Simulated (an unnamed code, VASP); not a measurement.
# One calculation of V2O5, two programs

INCAR

```
PREC = Accurate ; ENCUT = 600
EDIFF = 1E-6 ; ISMEAR = 0
SIGMA = 0.1 ; LREAL = False
LASPH = True ; NELM = 60
ALGO = Normal ; ISIF = 3
LWAVE = False ; LCHARG = False
GGA = PE ; IBRION = 2
NSW = 90 ; EDIFFG = -0.04
```

KPOINTS

```
Automatic mesh
0
Gamma
  3 3 6
```

POSCAR

```
V2O5
1.0
    6.1658512873      0.0000000000      0.0000000000
   -3.0829256437      5.3397838508      0.0000000000
    0.0000000000      0.0000000000      3.6565627282
V O
2 5
Direct
    0.3333333333      0.6666666667      0.5000000000
    0.6666666667      0.3333333333      0.5000000000
    0.3333333333      0.6666666667      0.0000000000
    0.0000000000      0.5000000000      0.5000000000
    0.5000000000      0.5000000000      0.5000000000
    0.5000000000      0.0000000000      0.5000000000
    0.6666666667      0.3333333333      0.0000000000
```

Input for the unnamed code:

```yaml
crystal:
  lattice:
    - [6.1658512873, 0.0, 0.0]
    - [-3.0829256437, 5.3397838508, 0.0]
    - [0.0, 0.0, 3.6565627282]
  atoms:
    - { symbol: V, position: [0.3333333333, 0.6666666667, 0.5] }
    - { symbol: V, position: [0.6666666667, 0.3333333333, 0.5] }
    - { symbol: O, position: [0.3333333333, 0.6666666667, 0.0] }
    - { symbol: O, position: [0.0, 0.5, 0.5] }
    - { symbol: O, position: [0.5, 0.5, 0.5] }
    - { symbol: O, position: [0.5, 0.0, 0.5] }
    - { symbol: O, position: [0.6666666667, 0.3333333333, 0.0] }
basis:
  ecutwfc: 420
kpoints:
  mp_grid: { grid: [3, 3, 6] }
hamiltonian:
  xc: pbe
scf:
  occupations: { method: gaussian, width: 0.1 }
  lower_state_search: "off"
output:
  forces: true
  stress: true
  eigenvalues: true
relax:
  adjacent_minimum: "off"
  f_tol: 0.04
  max_steps: 70
  cell: { stress_tol: 0.4 }
```

Alike in both runs: task relaxation of cell and atoms; functional PBE; k mesh 3 × 3 × 6; occupations gaussian, width 0.1 eV; no spin polarisation.

```csv
,VASP,unnamed code
version,VASP 6.6.1,unnamed code
potentials or method,"VASP PAW PBE potentials, release 64 (V_sv, O), cutoff 600 eV","scalar-relativistic, plane waves, PAW"
valence electrons in the cell,56,56
```

The unnamed code gave:

| Quantity | Value |
| --- | --- |
| gap on the k mesh at the Fermi level, each at its own relaxed structure (eV) | 0.18 |
| relaxed volume (Å³/atom) | 17.20 |
| relaxed length of the cell vector where the two differ most (Å) | 6.166 |

Task: What did VASP give for the same quantities?

Result: gap on the k mesh at the Fermi level, each at its own relaxed structure (eV): 0.16; relaxed volume (Å³/atom): 17.25; relaxed length of the cell vector where the two differ most (Å): 6.172.

Time and hardware:

- unnamed code: 7.5 s of wall time on 1 thread of an Arm Neoverse V1, started by `dft run input.yaml --threads 1 --pin off --max-ram 2560MiB --backend cpu --events-out ev --progress --plain --runs-dir out`.

Each time is that of a single run on a host shared with other jobs, which can slow it. The unnamed code's time covers its whole relaxation, of 2 steps. The unnamed code was a development build. These times show the scale of the cost.
